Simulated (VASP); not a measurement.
Input of a VASP 6.6.1 run:

The input INCAR:

```
ALGO = Normal ; EDIFF = 1E-6
ENCUT = 500 ; GGA = PE
GGA_COMPAT = False ; ISIF = 2
ISMEAR = -1 ; LASPH = True
LCHARG = False ; LREAL = False
LWAVE = False ; NBANDS = 10
NELM = 120 ; PREC = Accurate
SIGMA = 0.1
```

Contents of KPOINTS:

```
k-points
0
Gamma
  8 8 8
```

Contents of POSCAR:

```
Ir
1.0
    0.0000000000      1.9384526635      1.9384526635
    1.9384526635      0.0000000000      1.9384526635
    1.9384526635      1.9384526635      0.0000000000
Ir
1
Direct
    0.0000000000      0.0000000000      0.0000000000
```

Potentials or basis: VASP PAW PBE potentials, release 64 (Ir).

Command:

```sh
$ cat potpaw_PBE.64/Ir/POTCAR > POTCAR
$ mpirun -np 1 vasp_std > vasp.out
```

Task: Estimate the pressure.

Result: 0.4 GPa.

Task: Predict the band gap on the k mesh.

Result: Zero (an odd number of electrons rules out a gap without spin polarisation).

Caveat: spin-orbit coupling is left out, which moves the levels of the heavy elements.

Cost: the PBE single point behind this took 4.4 s of wall time on one MPI rank of Intel Xeon 8481C. The host was shared with other jobs, which can slow a run.
